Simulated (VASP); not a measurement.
# Se (Pm-3m) in VASP: notebook

Runs on Se. Level: PBE. Tasks: relaxation of cell and atoms.

Program: VASP 6.6.1. These are calculated values, not measurements. Logs are shortened: lines on timing, memory, paths and dates and some standing lists are left out, and cuts for length are marked.

## 1. The cell of the first run

It takes space group Pm-3m (No. 221, cubic). Conventional cell: a = 2.431 Å, b = 2.431 Å, c = 2.431 Å, α = 90.00°, β = 90.00°, γ = 90.00°. Se (site symmetry m-3m) has 6 Se at 2.43 Å within 3.2 Å.

This isn't the form of Se at room conditions, which is trigonal, of chains.

## 2. Relaxation of cell and atoms, PBE, target pressure 66 GPa, at which the enthalpy is minimised

File INCAR:

```
SYSTEM = Se
PREC = Accurate ; ENCUT = 600
EDIFF = 1E-7 ; ISMEAR = -1
SIGMA = 0.05 ; LREAL = .FALSE.
LASPH = .TRUE. ; NELM = 100
ALGO = Normal ; ISIF = 3
LWAVE = .FALSE. ; LCHARG = .FALSE.
GGA = PE ; IBRION = 2
NSW = 60 ; EDIFFG = -0.005
PSTRESS = 660.0
```

File KPOINTS:

```
Automatic mesh
0
G
  15 15 15
  0 0 0
```

File POSCAR:

```
Se
1.0
    2.4310134034      0.0000000000      0.0000000000
    0.0000000000      2.4310134034      0.0000000000
    0.0000000000      0.0000000000      2.4310134034
Se
1
Direct
    0.0000000000      0.0000000000      0.0000000000
```

Potentials or basis: VASP PAW PBE potentials, release 64 (Se).

Started as:

```console
$ cat potpaw_PBE.64/Se/POTCAR > POTCAR
$ mpirun -np 1 vasp_std > vasp.out
```

OUTCAR:

```text
SYSTEM = Se
   PREC = Accurate
   ENCUT = 600
   EDIFF = 1E-7
   ISMEAR = -1
   LREAL = .FALSE.
   LASPH = .TRUE.
   NELM = 100
   ISIF = 3
   GGA = PE
   IBRION = 2
   NSW = 60
   EDIFFG = -0.005
   PSTRESS = 660.0

 ion  position               nearest neighbor table
   1  0.000  0.000  0.000-

  LATTYP: Found a simple cubic cell.
 ALAT       =     2.4310134034

  Lattice vectors:

 A1 = (   2.4310134034,   0.0000000000,   0.0000000000)
 A2 = (   0.0000000000,   2.4310134034,   0.0000000000)
 A3 = (   0.0000000000,   0.0000000000,   2.4310134034)

Analysis of symmetry for initial positions (statically):
=====================================================================
 Subroutine PRICEL returns:
 Original cell was already a primitive cell.

 Routine SETGRP: Setting up the symmetry group for a
 simple cubic supercell.

 Subroutine GETGRP returns: Found 48 space group operations
 (whereof 48 operations were pure point group operations)
 out of a pool of 48 trial point group operations.

The static configuration has the point symmetry O_h .

Analysis of symmetry for dynamics (positions and initial velocities):
=====================================================================
 Subroutine PRICEL returns:
 Original cell was already a primitive cell.

 Routine SETGRP: Setting up the symmetry group for a
 simple cubic supercell.

 Subroutine GETGRP returns: Found 48 space group operations
 (whereof 48 operations were pure point group operations)
 out of a pool of 48 trial point group operations.

The dynamic configuration has the point symmetry O_h .

 Subroutine INISYM returns: Found 48 space group operations
 (whereof 48 operations are pure point group operations),
 and found     1 'primitive' translations

----------------------------------------------------------------------------------------

                                     Primitive cell

  volume of cell :      14.3669

  direct lattice vectors                    reciprocal lattice vectors
     2.431013403  0.000000000  0.000000000     0.411351085  0.000000000  0.000000000
     0.000000000  2.431013403  0.000000000     0.000000000  0.411351085  0.000000000
     0.000000000  0.000000000  2.431013403     0.000000000  0.000000000  0.411351085

  length of vectors
[... 79 lines left out ...]
   NELM   =    100;   NELMIN=  2; NELMDL= -5     # of ELM steps
   EDIFF  = 0.1E-06   stopping-criterion for ELM
   LREAL  =      F    real-space projection
   EDIFFG = -.5E-02   stopping-criterion for IOM
   NSW    =     60    number of steps for IOM
   IBRION =      2    ionic relax: 0-MD 1-quasi-New 2-CG
   NFREE  =      1    steps in history (QN), initial steepest desc. (CG)
   ISIF   =      3    stress and relaxation
   ISYM   =      2    0-nonsym 1-usesym 2-fastsym
   POTIM  = 0.5000    time-step for ionic-motion
   TEBEG  =    0.0;   TEEND  =   0.0 temperature during run
   PSTRESS=  660.0 pullay stress
   NELECT =       6.0000    total number of electrons
   NUPDOWN=      -1.0000    fix difference up-down
   EMIN   =  10.00;   EMAX   =-10.00  energy-range for DOS
   EFERMI =   0.00;   METHOD = LEGACY
   ISMEAR =    -1;   SIGMA  =   0.05  broadening in eV -4-tet -1-fermi 0-gaus
   EFERMI_NEDOS =   21; number of points for ismear=-14 and -15
   IALGO  =     38    algorithm
   IMIX   =      4    mixing-type and parameters
     AMIX     =   0.40;   BMIX     =  1.00
     AMIX_MAG =   1.60;   BMIX_MAG =  1.00
  volume/ion in A,a.u.               =      14.37        96.95
  Fermi-wavevector in a.u.,A,eV,Ry     =   1.223689  2.312438 20.373581  1.497416
  Thomas-Fermi vector in A             =   2.358791
   LORBIT       =      0    0 simple, 1 ext, 2 COOP (PROOUT), +10 PAW based schemes
   GGA     = PE    functional components
   LHFCALC =     F    Hartree Fock is set to
   AEXX    =    0.0000 exact exchange contribution
   IVDW    =     0    specifies the selected vdW correction
   LEPSILON=     F    determine dielectric tensor
   LRPA    =     F    only Hartree local field effects (RPA)
 conjugate gradient relaxation of ions
 non-spin polarized calculation
  energy-cutoff  :      600.00
  volume of cell :       14.37
 maximum number of plane-waves:       493
 NGX is ok and might be reduce to    20

--------------------------------------- Ionic step        1  -------------------------------------------

 number of electron       6.0000001 magnetization

 Free energy of the ion-electron system (eV)
  ---------------------------------------------------
  ext. energy  EPLUGINS =         0.00000000
  ---------------------------------------------------
  free energy    TOTEN  =        -1.82122178 eV

  energy without entropy =       -1.81946158  energy(sigma->0) =       -1.82034168

------------------------ aborting loop because EDIFF is reached ----------------------------------------

  FORCE on cell =-STRESS in cart. coord.  units (eV):
  Direction    XX          YY          ZZ          XY          YZ          ZX
  --------------------------------------------------------------------------------------
  -------------------------------------------------------------------------------------
  Total        7.7256986      7.7256986      7.7256986     -0.0000000     -0.0000000      0.0000000
  in kB      861.5614982    861.5614982    861.5614982     -0.0000000     -0.0000000      0.0000000
  external PRESSURE =     201.5614982 kB  Pullay stress =     660.0000000 kB
[... 24 lines left out ...]
--------------------------------------- Ionic step        2  -------------------------------------------

 number of electron       5.9999997 magnetization

 E-fermi :   7.3908     XC(G=0): -10.8464

 val. band max:        7.3759328746   @ k =   0.2667   0.1333   0.1333
 cond. band min:       7.4478297901   @ k =   0.3333   0.3333   0.2000
 fundamental gap:      0.0718969155
 Fermi energy:         7.3908393526

 k-point     1 :       0.0000    0.0000    0.0000
  band No.  band energies     occupation
      1     -10.6998      2.00000
      2       9.0893      0.00000
      3       9.0893      0.00000
      4       9.0893      0.00000
      5      14.7354      0.00000
      6      14.7354      0.00000
      7      16.4410      0.00000
[... 303 lines left out ...]
--------------------------------------- Ionic step        4  -------------------------------------------

 number of electron       5.9999999 magnetization

 Free energy of the ion-electron system (eV)
  ---------------------------------------------------
  ext. energy  EPLUGINS =         0.00000000
  ---------------------------------------------------
  free energy    TOTEN  =        -2.27364668 eV

  energy without entropy =       -2.27162509  energy(sigma->0) =       -2.27263589

 E-fermi :  10.4418     XC(G=0): -11.7361

 val. band max:       10.3756041970   @ k =   0.2000   0.1333   0.1333
 cond. band min:      10.4625987953   @ k =   0.4667   0.4667   0.2667
 fundamental gap:      0.0869945983
 Fermi energy:        10.4417935872

 k-point     1 :       0.0000    0.0000    0.0000
  band No.  band energies     occupation
      1     -10.1190      2.00000
      2      12.3271      0.00000
      3      12.3271      0.00000
      4      12.3271      0.00000
      5      17.2188      0.00000
      6      17.2188      0.00000
      7      20.6646      0.00000
[... 262 lines left out ...]
  energy  without entropy=       -2.2716250939  energy(sigma->0) =       -2.27263589

  enthalpy is  TOTEN    =         4.0394140313 eV   P V=        6.3130607153

 reached required accuracy - stopping structural energy minimisation
```

OSZICAR:

```text
N       E                     dE             d eps       ncg     rms          rms(c)
DAV:   1     0.127443081071E+02    0.12744E+02   -0.36291E+03  1687   0.870E+02
DAV:   2    -0.166006177414E+01   -0.14404E+02   -0.13536E+02  2387   0.926E+01
DAV:   3    -0.184675933422E+01   -0.18670E+00   -0.18669E+00  1911   0.117E+01
DAV:   4    -0.184692756071E+01   -0.16823E-03   -0.16823E-03  2527   0.371E-01
[... 30 lines left out ...]
       N       E                     dE             d eps       ncg     rms          rms(c)
DAV:   1    -0.227373274849E+01    0.17696E-01   -0.28729E-03  1736   0.370E-01    0.689E-02
DAV:   2    -0.227367042263E+01    0.62326E-04   -0.53723E-05  1841   0.635E-02    0.402E-02
DAV:   3    -0.227364668772E+01    0.23735E-04   -0.65565E-05  1764   0.529E-02    0.891E-03
DAV:   4    -0.227364668397E+01    0.37534E-08   -0.27105E-07  1960   0.594E-03
   4 F= 0.40394140E+01 E0= 0.40404248E+01  d E =-.576429E-01
```

CONTCAR:

```text
Se
   1.00000000000000
     2.4839081797999971   -0.0000000000000000    0.0000000000000000
    -0.0000000000000000    2.4839081797999971    0.0000000000000000
     0.0000000000000000   -0.0000000000000000    2.4839081797999971
  Se
     1
Direct
     0.0000000000000000    0.0000000000000000    0.0000000000000000

  0.00000000E+00  0.00000000E+00  0.00000000E+00
```

Wall time 15 s (1 thread of Intel Xeon 8481C, shared host); peak memory 0.14 GiB.

Results:

| Quantity | Value |
| --- | --- |
| Free energy | -2.2736 eV |
| Relaxed volume | 15.33 Å³/atom |
| Relaxed cell | a = 2.484 Å, b = 2.484 Å, c = 2.484 Å, α = 90.00°, β = 90.00°, γ = 90.00° |
| Space group after relaxing (to 0.1 Å) | Pm-3m (No. 221) |
| Energy change on relaxing (the run minimises the enthalpy) | -452.4 meV/atom |
| Ionic steps | 4 |
| Pressure after relaxing | 66.0 GPa |
| Band gap on the k mesh | zero (bands 3 and 4 overlap by 9.51 eV) |

Step by step:
| step | energy change (eV) | largest force (eV/Å) | pressure (GPa) | volume (Å³) |
| --- | --- | --- | --- | --- |
| 1 | 0.0000 | 0.0000 | 86.16 | 14.37 |
| 2 | -1.2646 | 0.0000 | 22.94 | 18.46 |
| 3 | -0.4702 | 0.0000 | 65.16 | 15.37 |
| 4 | -0.4524 | 0.0000 | 66.03 | 15.33 |

Final structure:
```
Se
1.0
     2.48391    0.00000    0.00000
     0.00000    2.48391    0.00000
     0.00000    0.00000    2.48391
Se
1
Direct
  0.00000 0.00000 0.00000
```

Levels at points of the mesh, in eV from the Fermi level:
| k point | band 1 | band 2 | band 3 | band 4 | band 5 | band 6 |
| --- | --- | --- | --- | --- | --- | --- |
| (0.00, 0.00, 0.00) | -20.56 | 1.89 | 1.89 | 1.89 | 6.78 | 6.78 |

Caveat: the cell is relaxed towards a set pressure, so the run minimises the enthalpy, not the energy.

## 3. Relaxation of cell and atoms, PBE, target pressure 66 GPa, at which the enthalpy is minimised

This run uses another cell than the first one, of 15.29 Å³/atom.

File INCAR:

```
SYSTEM = Se
PREC = Accurate ; ENCUT = 600
EDIFF = 1E-6 ; ISMEAR = -1
SIGMA = 0.05 ; LREAL = .FALSE.
LASPH = .TRUE. ; NELM = 100
ALGO = Normal ; ISIF = 3
LWAVE = .FALSE. ; LCHARG = .FALSE.
GGA = PE ; IBRION = 2
NSW = 32 ; EDIFFG = -0.005
PSTRESS = 660.0
```

File KPOINTS:

```
regular mesh
0
G
  15 15 15
  0 0 0
```

File POSCAR:

```
Se
1.0
    2.4822146258      0.0000000000      0.0000000000
    0.0000000000      2.4822146258      0.0000000000
    0.0000000000      0.0000000000      2.4822146258
Se
1
Direct
    0.0000000000      0.0000000000      0.0000000000
```

Potentials or basis: VASP PAW PBE potentials, release 64 (Se).

Started as:

```console
$ cat potpaw_PBE.64/Se/POTCAR > POTCAR
$ mpirun -np 1 vasp_std > vasp.out
```

It took 10 s on 1 thread of Intel Xeon 8481C, shared host; peak memory 0.14 GiB.

Results (log left out):

- Free energy: -2.2741 eV
- Relaxed volume: 15.33 Å³/atom
- Relaxed cell: a = 2.484 Å, b = 2.484 Å, c = 2.484 Å, α = 90.00°, β = 90.00°, γ = 90.00°
- Space group after relaxing (to 0.1 Å): Pm-3m (No. 221)
- Energy change on relaxing (the run minimises the enthalpy): -13.4 meV/atom
- Ionic steps: 3
- Pressure after relaxing: 66.0 GPa
- Band gap on the k mesh: zero (bands 3 and 4 overlap by 9.51 eV)

Step by step:
```csv
step,energy change (eV),largest force (eV/Å),pressure (GPa),volume (Å³)
1,0.0000,0.0000,66.66,15.29
2,-0.0568,0.0000,63.88,15.43
3,-0.0134,0.0000,65.99,15.33
```

Final structure:
```xyz
1
Lattice="2.4840 0.0000 0.0000 0.0000 2.4840 0.0000 0.0000 0.0000 2.4840" Properties=species:S:1:pos:R:3 pbc="T T T"
Se    0.0000    0.0000    0.0000
```

Levels at points of the mesh, in eV from the Fermi level:
```tsv
k point	band 1	band 2	band 3	band 4	band 5	band 6	band 7
(0.00, 0.00, 0.00)	-20.56	1.89	1.89	1.89	6.78	6.78	10.22
```

Caveat: the cell is relaxed towards a set pressure, so the run minimises the enthalpy, not the energy.

The gap in the log of VASP goes by the Fermi energy; the results here count the filled bands.